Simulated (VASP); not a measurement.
The system is Be3Te2Se.

```
Be Te Se
1.0
     6.10385    0.00000    0.00000
    -3.05193    5.28609    0.00000
     0.00000    0.00000    4.54893
Be Te Se
3 2 1
Direct
  0.50000 0.00000 0.50000
  0.00000 0.50000 0.50000
  0.50000 0.50000 0.50000
  0.33333 0.66667 0.50000
  0.66667 0.33333 0.50000
  0.00000 0.00000 0.00000
```

The cell was generated, and may not be a known phase.

| Quantity | Value |
| --- | --- |
| Program | VASP 6.6.1 |
| Task | relaxation of cell and atoms |
| Functional | PBE |
| Potentials or basis | VASP PAW PBE potentials, release 64 (Be, Te, Se) |
| Cutoff | 600 eV |
| k mesh | 2 × 2 × 3 |
| Occupations | gaussian, width 0.15 eV |
| Spin | no spin polarisation |

At the start: pressure 47.3 GPa; volume 24.46 Å³/atom.

**Question.** How do energy, volume and symmetry change on relaxing?

**Answer.** Over 13 steps the energy falls by 2207.5 meV/atom and the volume is 33.26 Å³/atom (+36.0 %); space group P6/mmm (No. 191, to 0.1 Å) before and after.

Step by step:
```
step  energy change (eV)  largest force (eV/Å)  pressure (GPa)  volume (Å³)
   1              0.0000                0.0000           47.32       146.77
   2             -9.9277                0.0000           -3.98       337.74
   3            -13.0279                0.0000           -0.85       233.89
   4            -13.0314                0.0000           -0.60       231.96
   5            -13.0301                0.0000           -0.34       230.08
   6            -13.0653                0.0000           -0.31       226.37
   7            -13.1589                0.0000           -0.14       215.25
   8            -13.2284                0.0000            0.58       193.03
   9            -13.2339                0.0000            0.16       202.34
  10            -13.2420                0.0000            0.28       198.81
  11            -13.2424                0.0000            0.32       197.83
  12            -13.2407                0.0000           -0.33       201.75
  13            -13.2451                0.0000            0.03       199.56
```

Final structure:
```xyz
6
Lattice="7.7167 0.0000 0.0000 -3.8584 6.6829 0.0000 0.0000 0.0000 3.8697" Properties=species:S:1:pos:R:3 pbc="T T T"
Be    3.8584    0.0000    1.9348
Be   -1.9292    3.3414    1.9348
Be    1.9292    3.3414    1.9348
Te    0.0000    4.4552    1.9348
Te    3.8584    2.2276    1.9348
Se    0.0000    0.0000    0.0000
```

Caveat: the k points lie up to 0.54 Å⁻¹ apart in the final cell; the volume moved by over 15 % at a fixed basis, so the end points are rough.

Time and hardware: the PBE cell relaxation behind this (6 atoms in its input) took 6.5 min on one MPI rank of Intel Xeon 8481C. Launch command: `mpirun -np 1 vasp_std > vasp.out`. The host was shared with other jobs, which can slow a run.
